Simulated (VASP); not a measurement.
Set up this calculation in VASP 6.6.1, as the native input.

- Task: single point
- Functional: PBE
- Potentials or basis: VASP PAW PBE potentials, release 64 (S)
- Cutoff: 500 eV
- k mesh: 6 × 6 × 6
- Occupations: gaussian, width 0.1 eV
- Spin: no spin polarisation
- Dipole correction: no
- Further INCAR settings: ALGO = Normal; EDIFF = 1e-06; NBANDS = 13

The structure of S lies in POSCAR:

```
S
1.0
   -2.9648654711      2.9648654711      1.6173888443
    2.9648654711     -2.9648654711      1.6173888443
    2.9648654711      2.9648654711     -1.6173888443
S
2
Direct
    0.0000000000      0.0000000000      0.0000000000
    0.7500000000      0.2500000000      0.5000000000
```

One way to write it, as run:

INCAR

```
PREC = Accurate
ENCUT = 500
EDIFF = 1E-6
ISMEAR = 0
SIGMA = 0.1
LREAL = False
LASPH = True
NELM = 120
ALGO = Normal
ISIF = 2
LWAVE = False
LCHARG = False
GGA = PE
NBANDS = 13
GGA_COMPAT = False
```

KPOINTS

```
regular mesh
0
Gamma
  6 6 6
```

Potentials or basis: VASP PAW PBE potentials, release 64 (S).

Command:

```bash
$ cat potpaw_PBE.64/S/POTCAR > POTCAR
$ mpirun -np 1 vasp_std > vasp.out
```

It gave:

```yaml
Pressure: -12.8 GPa
Band_gap_on_the_k_mesh: zero (bands 6 and 7 overlap by 1.13 eV)
```

Caveat: the k points lie up to 0.37 Å⁻¹ apart, too coarse for converged energies and pressures of a metal.

Run time: 32 s on 1 thread of Intel Xeon 8259CL (shared host), peak memory 0.19 GiB.
